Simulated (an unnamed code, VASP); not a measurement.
# Two plane-wave programs on RbCl

```
CELL_PARAMETERS angstrom
0.00000 3.33601 3.33601
3.33601 0.00000 3.33601
3.33601 3.33601 0.00000
ATOMIC_POSITIONS crystal
Rb 0.00000 0.00000 0.00000
Cl 0.50000 0.50000 0.50000
```

Alike in both runs: task single point; functional PBEsol; k mesh 6 × 6 × 6; occupations gaussian, width 0.02 eV; no spin polarisation.

|  | VASP | unnamed code |
| --- | --- | --- |
| version | VASP 6.6.1 | unnamed code |
| potentials or method | VASP PAW PBE potentials, release 64 (Rb_sv, Cl), cutoff 500 eV | scalar-relativistic, plane waves, PAW |
| valence electrons in the cell | 16 | 16 |

|  | VASP | unnamed code | unnamed code less VASP |
| --- | --- | --- | --- |
| gap on the k mesh at the Fermi level (eV) | 4.73 | 4.73 | +0.003 |
| least direct gap on the mesh (eV) | 4.73 | 4.73 | +0.003 |
| pressure (GPa) | -0.8 | -0.8 | 0.00 |

VASP's potentials were made for PBE, not for PBEsol.

Time and hardware:

- unnamed code: 3.4 s of wall time on 1 thread (processor not recorded), started by `dft run input.yaml --threads 1 --pin off --max-ram 1331MiB --backend cpu --events-out ev --progress --plain --runs-dir out`.

Each run was timed once on a host shared with other jobs, which can slow it. A run may also have computed things that aren't shown. The unnamed code was a development build.
